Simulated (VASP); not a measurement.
A run of VASP 6.6.1 is set up as follows.

Contents of INCAR:

```
SYSTEM = GaP
PREC     = Accurate       ! precision mode
ENCUT    = 500            ! plane-wave cutoff, eV
EDIFF    = 1E-6           ! SCF threshold, eV
ISMEAR   = 0              ! smearing method
SIGMA    = 0.01           ! smearing width, eV
LREAL    = .False.        ! projectors in reciprocal space
LASPH    = .True.         ! aspherical terms in the spheres
NELM     = 120            ! most SCF steps
ALGO     = Normal         ! electronic algorithm
ISIF     = 2              ! what is computed and relaxed
LWAVE    = .False.        ! write WAVECAR
LCHARG   = .False.        ! write CHGCAR
GGA      = CA             ! functional
NBANDS   = 16             ! bands
GGA_COMPAT= .False.
```

File KPOINTS:

```
regular mesh
0
Gamma
  10 10 10
  0 0 0
```

File POSCAR:

```
GaP
1.0
    0.0000000000      2.5481060573      2.5481060573
    2.5481060573      0.0000000000      2.5481060573
    2.5481060573      2.5481060573      0.0000000000
Ga P
1 1
Direct
    0.0000000000      0.0000000000      0.0000000000
    0.7500000000      0.7500000000      0.7500000000
```

Potentials or basis: VASP PAW LDA potentials, release 64 (Ga_d, P).

Run with:

```console
$ cat potpaw_LDA.64/Ga_d/POTCAR potpaw_LDA.64/P/POTCAR > POTCAR
$ mpirun -np 1 vasp_std > vasp.out
```

**Question.** Estimate the band gap on the k mesh.

**Answer.** 1.02 eV (least direct gap 3.36 eV).

**Question.** Predict the pressure.

**Answer.** 22.1 GPa.

Caveat: the cell stands under pressure. A k mesh can miss the band edges.

Run time: the LDA single point behind this (2 atoms in its input) took 23 s (wall time) on one MPI rank of Intel Xeon 8259CL. The host was shared with other jobs.
